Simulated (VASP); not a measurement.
Input of a VASP 6.6.1 run:

The input POSCAR:

```
CsH
1.0
    0.0000000000      3.4154846686      3.4154846686
    3.4154846686      0.0000000000      3.4154846686
    3.4154846686      3.4154846686      0.0000000000
Cs H
1 1
Direct
    0.0000000000      0.0000000000      0.0000000000
    0.2500000000      0.2500000000      0.2500000000
```

Contents of INCAR.step1:

```
SYSTEM = CsH
PREC = Accurate
ENCUT = 550
ISMEAR = 0
SIGMA = 0.01
LREAL = .False.
LASPH = .True.
NELM = 120
NBANDS = 12
GGA = PE
ALGO = Normal
EDIFF = 1E-5
LWAVE = .True.
LCHARG = .False.
GGA_COMPAT = .False.
```

The input INCAR.step2:

```
SYSTEM = CsH
PREC = Accurate
ENCUT = 550
EDIFF = 1E-6
ISMEAR = 0
SIGMA = 0.01
LREAL = .False.
LASPH = .True.
NELM = 120
ALGO = Normal
ISIF = 2
LWAVE = .False.
LCHARG = .False.
METAGGA = R2SCAN
LMIXTAU = .True.
NBANDS = 12
ISTART = 1
GGA_COMPAT = .False.
```

File KPOINTS:

```
Automatic mesh
0
Gamma
  6 6 6
  0 0 0
```

Potentials or basis: VASP PAW PBE potentials, release 64 (Cs_sv, H).

Run with:

```console
$ cat potpaw_PBE.64/Cs_sv/POTCAR potpaw_PBE.64/H/POTCAR > POTCAR
$ cp INCAR.step1 INCAR
$ mpirun -np 1 vasp_std > vasp.out
$ cp INCAR.step2 INCAR
$ mpirun -np 1 vasp_std > vasp.out
```

(1) What does it give for the pressure?

(2) What does it give for the band gap on the k mesh?

## Answers

(1) 0.5 GPa.

(2) 3.09 eV (least direct gap 3.14 eV).

Caveat: the cell differs from its parent crystal (strain -2.3%); the structure was generated, so it needn't be the stable form of CsH; the PAW data sets were made with another functional, which shifts forces and pressure a little; spin-orbit coupling is left out, which moves the levels of the heavy elements.

Timing: the r2SCAN single point behind this (2 atoms in its input) took 70 s of wall time on one MPI rank of Intel Xeon (Emerald Rapids). The host was shared, so the time is rough.
